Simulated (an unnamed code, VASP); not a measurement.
# HfMoC2: VASP beside the unnamed code

```
Hf Mo C
1.0
     3.19142    0.00000    0.00000
     0.00000    3.19142    0.00000
     0.00000    0.00000    4.48516
Hf Mo C
1 1 2
Direct
  0.00000 0.00000 0.00000
  0.50000 0.50000 0.50000
  0.50000 0.50000 0.00000
  0.00000 0.00000 0.50000
```

Alike in both runs: functional PBEsol; k mesh 8 × 8 × 6; occupations fermi-dirac, width 0.05 eV; non-collinear spin, spin-orbit coupling.

|  | VASP | unnamed code |
| --- | --- | --- |
| version | VASP 6.6.1 | unnamed code |
| potentials or method | VASP PAW PBE potentials, release 64 (Hf_pv, Mo_sv, C) | unnamed-code PAW |
| plane-wave cutoff (eV) | 520 | 420 |
| valence electrons in the cell | 32 | 48 |
| task | single point | band structure |

The unnamed code gave:

* pressure (GPa): -9.3
* traceless stress, the component that is largest in VASP (GPa): -2.86

Which values does VASP return?

Pressure (GPa): -8.9; traceless stress, the component that is largest in VASP (GPa): -2.88.

VASP's potentials were made for PBE, not for PBEsol. With one functional, cell and mesh, what is left measures potentials, basis and numerics. VASP's potentials hold 32 valence electrons a cell and the unnamed code's 48, so a difference there can come from the potentials and not from the codes.

How long it took:

|  | VASP | unnamed code |
| --- | --- | --- |
| wall time | not given | 47 s |
| run on | 1 core | 2 threads |
| processor | Intel Xeon Platinum 8259CL (Skylake/Cascade Lake) | Arm Neoverse V2 |
| launch command | `mpirun -np 1 vasp_ncl > vasp.out` | `dft run input.yaml --threads 2 --pin off --max-ram 5632MiB --backend cpu --events-out ev --progress --plain --runs-dir out` |

Each run was timed once on a host shared with other jobs, which can slow it. A time includes anything else that the run computed. The unnamed code was a development build. These times show the scale of the cost.
